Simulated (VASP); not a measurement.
# CoSn (P6/mmm) in VASP: notebook, part 2 of 2

VASP 6.6.1. Earlier steps stand in the parts before.

## (5) Relaxation of cell and atoms, PBE, target pressure 2 GPa, at which the enthalpy is minimised

This run uses another cell than the first one, of 16.80 Å³/atom.

The input, INCAR:

```
SYSTEM = CoSn
PREC = Accurate
ENCUT = 600
EDIFF = 1E-6
ISMEAR = 0
SIGMA = 0.1
LREAL = .False.
LASPH = .True.
NELM = 80
ALGO = Fast
ISIF = 3
LWAVE = .False.
LCHARG = .False.
GGA = PE
IBRION = 2
NSW = 70
EDIFFG = -0.008
PSTRESS = 20.0
```

The input, KPOINTS:

```
Automatic mesh
0
Gamma
  12 12 8
  0 0 0
```

The input, POSCAR:

```
CoSn
1.0
    5.2623623755      0.0000000000      0.0000000000
   -2.6311811877      4.5573395011      0.0000000000
    0.0000000000      0.0000000000      4.2029546767
Co Sn
3 3
Direct
    0.0000000000      0.5000000000      0.0000000000
    0.5000000000      0.5000000000      0.0000000000
    0.5000000000      0.0000000000      0.0000000000
    0.6666666667      0.3333333333      0.5000000000
    0.3333333333      0.6666666667      0.5000000000
    0.0000000000      0.0000000000      0.0000000000
```

Potentials or basis: VASP PAW PBE potentials, release 64 (Co, Sn_d).

On the command line:

```sh
cat potpaw_PBE.64/Co/POTCAR potpaw_PBE.64/Sn_d/POTCAR > POTCAR
mpirun -np 1 vasp_std > vasp.out
```

OUTCAR:

```text
SYSTEM = CoSn
   PREC = Accurate
   ENCUT = 600
   EDIFF = 1E-6
   ISMEAR = 0
   LREAL = .False.
   LASPH = .True.
   NELM = 80
   ISIF = 3
   GGA = PE
   IBRION = 2
   NSW = 70
   EDIFFG = -0.008
   PSTRESS = 20.0

 ion  position               nearest neighbor table
   1  0.000  0.500  0.000-   4 2.59   5 2.59   4 2.59   5 2.59   6 2.63   6 2.63   2 2.63   2 2.63
                             3 2.63   3 2.63
   2  0.500  0.500  0.000-   4 2.59   5 2.59   4 2.59   5 2.59   3 2.63   3 2.63   1 2.63   1 2.63
                             6 2.63   6 2.63
   3  0.500  0.000  0.000-   4 2.59   5 2.59   4 2.59   5 2.59   2 2.63   2 2.63   6 2.63   6 2.63
                             1 2.63   1 2.63
   4  0.667  0.333  0.500-   3 2.59   3 2.59   1 2.59   1 2.59   2 2.59   2 2.59   5 3.04   5 3.04
                             5 3.04   6 3.69   6 3.69   6 3.69   6 3.69   6 3.69   6 3.69
   5  0.333  0.667  0.500-   3 2.59   3 2.59   1 2.59   1 2.59   2 2.59   2 2.59   4 3.04   4 3.04
                             4 3.04   6 3.69   6 3.69   6 3.69   6 3.69   6 3.69   6 3.69
   6  0.000  0.000  0.000-   1 2.63   1 2.63   3 2.63   3 2.63   2 2.63   2 2.63   5 3.69   4 3.69
                             5 3.69   4 3.69   4 3.69   4 3.69   5 3.69   5 3.69   4 3.69   5 3.69

  LATTYP: Found a hexagonal cell.
 ALAT       =     5.2623623755
 C/A-ratio  =     0.7986821083

  Lattice vectors:

 A1 = (   5.2623623755,   0.0000000000,   0.0000000000)
 A2 = (  -2.6311811877,   4.5573395011,   0.0000000000)
 A3 = (   0.0000000000,   0.0000000000,   4.2029546767)

Analysis of symmetry for initial positions (statically):
=====================================================================
[... 169 lines left out ...]
 maximum number of plane-waves:      3401
   NGX = 21   NGY = 21   NGZ = 17

--------------------------------------- Ionic step        1  -------------------------------------------

 number of electron      69.0000023 magnetization

 Free energy of the ion-electron system (eV)
  ---------------------------------------------------
  ext. energy  EPLUGINS =         0.00000000
  ---------------------------------------------------
  free energy    TOTEN  =       -33.24419150 eV

  energy without entropy =      -33.23216154  energy(sigma->0) =      -33.23817652

 E-fermi :  10.0110     XC(G=0): -11.8065

 val. band max:        9.9965923634   @ k =   0.3333   0.0000   0.1250
 cond. band min:      10.0402470738   @ k =   0.2500  -0.0000   0.0000
 fundamental gap:      0.0436547104
 Fermi energy:        10.0110069578

 k-point     1 :       0.0000    0.0000    0.0000
  band No.  band energies     occupation
      1     -11.4981      2.00000
      2     -11.3840      2.00000
      3     -11.3840      2.00000
      4     -11.3619      2.00000
      5     -11.3619      2.00000
      6     -11.2668      2.00000
[... 1130 lines left out ...]
--------------------------------------- Ionic step        3  -------------------------------------------

 number of electron      69.0000022 magnetization

 Free energy of the ion-electron system (eV)
  ---------------------------------------------------
  ext. energy  EPLUGINS =         0.00000000
  ---------------------------------------------------
  free energy    TOTEN  =       -33.24914316 eV

  energy without entropy =      -33.23706959  energy(sigma->0) =      -33.24310637

 E-fermi :   9.9629     XC(G=0): -11.7881

 val. band max:        9.9482558978   @ k =   0.3333   0.0000   0.1250
 cond. band min:       9.9921056843   @ k =   0.2500  -0.0000   0.0000
 fundamental gap:      0.0438497866
 Fermi energy:         9.9629368392

 k-point     1 :       0.0000    0.0000    0.0000
  band No.  band energies     occupation
      1     -11.5457      2.00000
      2     -11.4319      2.00000
      3     -11.4319      2.00000
      4     -11.4075      2.00000
      5     -11.4075      2.00000
      6     -11.3119      2.00000
[... 1084 lines left out ...]
  energy  without entropy=      -33.2370695889  energy(sigma->0) =      -33.24310637

  enthalpy is  TOTEN    =       -31.9865084457 eV   P V=        1.2626347114

 reached required accuracy - stopping structural energy minimisation
```

CONTCAR:

```text
CoSn
   1.00000000000000
     5.2687262019332302    0.0000000000003109   -0.0000000000000000
    -2.6343631009162856    4.5628507364562685    0.0000000000000000
    -0.0000000000000000   -0.0000000000000000    4.2074253457545945
  Co              Sn
     3     3
Direct
     0.0000000000000000    0.5000000000000000    1.0000000000000000
     0.5000000000000000    0.5000000000000000    1.0000000000000000
     0.5000000000000000    0.0000000000000000    1.0000000000000000
     0.6666666667000030    0.3333333332999970    0.5000000000000000
     0.3333333332999970    0.6666666667000030    0.5000000000000000
     0.0000000000000000    0.0000000000000000    1.0000000000000000

  0.00000000E+00  0.00000000E+00  0.00000000E+00
  0.00000000E+00  0.00000000E+00  0.00000000E+00
  0.00000000E+00  0.00000000E+00  0.00000000E+00
  0.00000000E+00  0.00000000E+00  0.00000000E+00
  0.00000000E+00  0.00000000E+00  0.00000000E+00
  0.00000000E+00  0.00000000E+00  0.00000000E+00
```

Run time: 24 min. Hardware: 1 thread of Intel Xeon 8259CL, shared host; peak memory 0.54 GiB.

Results:

```yaml
Free_energy: -33.2491 eV
Relaxed_volume: 16.86 Å³/atom
Relaxed_cell: a = 5.269 Å, b = 5.269 Å, c = 4.207 Å, α = 90.00°, β = 90.00°, γ = 120.00°
Space_group_after_relaxing_to_0.1_Å: P6/mmm (No. 191)
Energy_change_on_relaxing_the_run_minimises_the_enthalpy: -0.8 meV/atom
Ionic_steps: 3
Pressure_after_relaxing: 2.0 GPa
Band_gap_on_the_k_mesh: zero (an odd number of electrons rules out a gap without spin polarisation)
```

Step by step:
```csv
step,energy change (eV),largest force (eV/Å),pressure (GPa),volume (Å³)
1,0.0000,0.0000,2.56,100.80
2,-0.0102,0.0000,1.37,101.65
3,-0.0050,0.0000,2.03,101.15
```

Final structure:
```xyz
6
Lattice="5.2687 0.0000 0.0000 -2.6344 4.5629 0.0000 0.0000 0.0000 4.2074" Properties=species:S:1:pos:R:3 pbc="T T T"
Co   -1.3172    2.2814    4.2074
Co    1.3172    2.2814    4.2074
Co    2.6344    0.0000    4.2074
Sn    2.6344    1.5210    2.1037
Sn    0.0000    3.0419    2.1037
Sn    0.0000    0.0000    4.2074
```

Caveat: the cell is relaxed towards a set pressure, so the run minimises the enthalpy, not the energy; spin-orbit coupling is left out, which moves the levels of the heavy elements; the run has no spin polarisation. Spin polarisation is off, so any magnetic state and its effect on volume and gap are missing.

## (6) Relaxation of shape and atoms at fixed volume, PBE (16.10 Å³/atom)

This run uses another cell than the first one, of 16.10 Å³/atom.

The input, INCAR:

```
SYSTEM = CoSn
  ALGO = Normal
  EDIFF = 1E-7
  EDIFFG = -0.01
  ENCUT = 600
  GGA = PE
  GGA_COMPAT = .FALSE.
  IBRION = 2
  ISIF = 4
  ISMEAR = 0
  LASPH = .TRUE.
  LCHARG = .FALSE.
  LREAL = .FALSE.
  LWAVE = .FALSE.
  NELM = 120
  NELMIN = 4
  NSW = 50
  PREC = Accurate
  SIGMA = 0.1
```

The input, KPOINTS:

```
k-points
0
G
  12 12 8
  0 0 0
```

Changes to POSCAR since step 5:

```diff
@@ -2,5 +2,5 @@
 1.0
-    5.2623623755      0.0000000000      0.0000000000
-   -2.6311811877      4.5573395011      0.0000000000
-    0.0000000000      0.0000000000      4.2029546767
+    5.1884610938      0.0000000000      0.0000000000
+   -2.5942305469      4.4933391138      0.0000000000
+    0.0000000000      0.0000000000      4.1439310428
 Co Sn
```

Potentials or basis: VASP PAW PBE potentials, release 64 (Co, Sn_d).

On the command line:

```sh
cat potpaw_PBE.64/Co/POTCAR potpaw_PBE.64/Sn_d/POTCAR > POTCAR
mpirun -np 1 vasp_std > vasp.out
```

It took 16 min on 1 thread of Oxide Virtual Turin-like, shared host; peak memory 0.47 GiB.

The run converged. Its results:

```yaml
Free_energy: -33.0953 eV
Pressure_after_relaxing: 9.1 GPa
Band_gap_on_the_k_mesh: zero (an odd number of electrons rules out a gap without spin polarisation)
```

Stress tensor (GPa, compression positive):
```
9.09 0.00 0.00
0.00 9.09 0.00
0.00 0.00 9.01
```

Final structure:
```
CELL_PARAMETERS angstrom
5.18846 0.00000 0.00000
-2.59423 4.49334 0.00000
0.00000 0.00000 4.14393
ATOMIC_POSITIONS crystal
Co 0.00000 0.50000 0.00000
Co 0.50000 0.50000 0.00000
Co 0.50000 0.00000 0.00000
Sn 0.66667 0.33333 0.50000
Sn 0.33333 0.66667 0.50000
Sn 0.00000 0.00000 0.00000
```

Levels at points of the mesh, in eV from the Fermi level:
```
           k point  band 32  band 33  band 34  band 35  band 36  band 37
(0.00, 0.00, 0.00)    -0.45    -0.41    -0.41     0.57     0.75     1.49
(0.50, 0.00, 0.00)    -0.43    -0.43     0.79     1.08     1.86     1.90
(0.00, 0.00, 0.50)    -0.53    -0.51    -0.51    -0.40    -0.40    -0.16
(0.50, 0.00, 0.50)    -0.71    -0.52    -0.45    -0.41    -0.10     0.46
```

Caveat: spin-orbit coupling is left out, which moves the levels of the heavy elements; the run has no spin polarisation. Spin polarisation is off, so any magnetic state and its effect on volume and gap are missing.

## (7) Overview

```tsv
task	cell	k mesh	gap on the mesh (eV)	pressure (GPa)
relaxation of shape and atoms at fixed volume	relaxed from a = 5.349, b = 5.349, c = 4.272 Å, angles 90.0, 90.0, 120.0°, 6 atoms	9 × 9 × 8	none	-3.6
relaxation of shape and atoms at fixed volume	relaxed from a = 5.400, b = 5.400, c = 4.313 Å, angles 90.0, 90.0, 120.0°, 6 atoms	9 × 9 × 8	none	-6.5
relaxation of shape and atoms at fixed volume	relaxed from a = 5.468, b = 5.468, c = 4.367 Å, angles 90.0, 90.0, 120.0°, 6 atoms	9 × 9 × 8	none	-9.7
relaxation of cell and atoms	relaxed to 2 GPa from a = 5.262, b = 5.262, c = 4.203 Å, angles 90.0, 90.0, 120.0°, 6 atoms	12 × 12 × 8	none	2.0
relaxation of shape and atoms at fixed volume	relaxed from a = 5.188, b = 5.188, c = 4.144 Å, angles 90.0, 90.0, 120.0°, 6 atoms	12 × 12 × 8	none	9.1
```

Alike in all rows: level PBE; potentials or basis VASP PAW PBE potentials, release 64 (Co, Sn_d); no spin polarisation; cutoff (eV) 600; smearing gaussian 0.1 eV.

Caveats: spin-orbit coupling is left out, which moves the levels of the heavy elements; the run has no spin polarisation; the cell is relaxed towards a set pressure, so the run minimises the enthalpy, not the energy (at least some runs).

Total energies depend on the potentials used, so only differences within one code and one set of settings carry meaning.

The gap in the log of VASP goes by the Fermi energy; the results here count the filled bands.